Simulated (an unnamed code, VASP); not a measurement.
# SnO2 in VASP and in the unnamed code

```
Sn O
1.0
     4.73800    0.00000    0.00000
     0.00000    4.73800    0.00000
     0.00000    0.00000    3.18650
Sn O
2 4
Cartesian
  0.0000 0.0000 0.0000
  2.3690 2.3690 1.5933
  1.4470 1.4470 0.0000
  0.9220 3.8160 1.5933
  3.2910 3.2910 0.0000
  3.8160 0.9220 1.5933
```

Alike in both runs: functional PBE; k mesh 7 × 7 × 10; occupations fermi-dirac, width 0.01 eV; no spin polarisation.

The unnamed code relaxed the structure, and its values are those at the end. VASP's run is a single point on that final structure, the one shown.

|  | VASP | unnamed code |
| --- | --- | --- |
| version | VASP 6.6.1 | unnamed code |
| potentials or method | VASP PAW PBE potentials, release 64 (Sn_d, O) | plane-wave PAW, scalar-relativistic |
| plane-wave cutoff (eV) | 600 | 420 |
| valence electrons in the cell | 52 | 52 |

|  | VASP | unnamed code | unnamed code less VASP |
| --- | --- | --- | --- |
| gap on the k mesh at the Fermi level (eV) | 1.24 | 1.24 | +0.009 |
| pressure (GPa) | 11.2 | 10.7 | -0.52 |
| rms of the force components (eV/Å) | 0.007 | 0.000 | -0.0064 |

The functional is the same, so the differences come from potentials, cutoffs and numerics. The unnamed code's warnings: stress scf threshold loose.

How long it took:

- unnamed code: 38 s of wall time on 1 thread of an Arm Neoverse N1, started by `dft run input.yaml --threads 1 --pin off --max-ram 3072MiB --backend cpu --events-out ev --progress --plain --runs-dir out`.

Each time is that of a single run on a host shared with other jobs, which can slow it. The unnamed code's time covers its whole relaxation, of 3 steps. The unnamed code was a development build. These times show the scale of the cost.
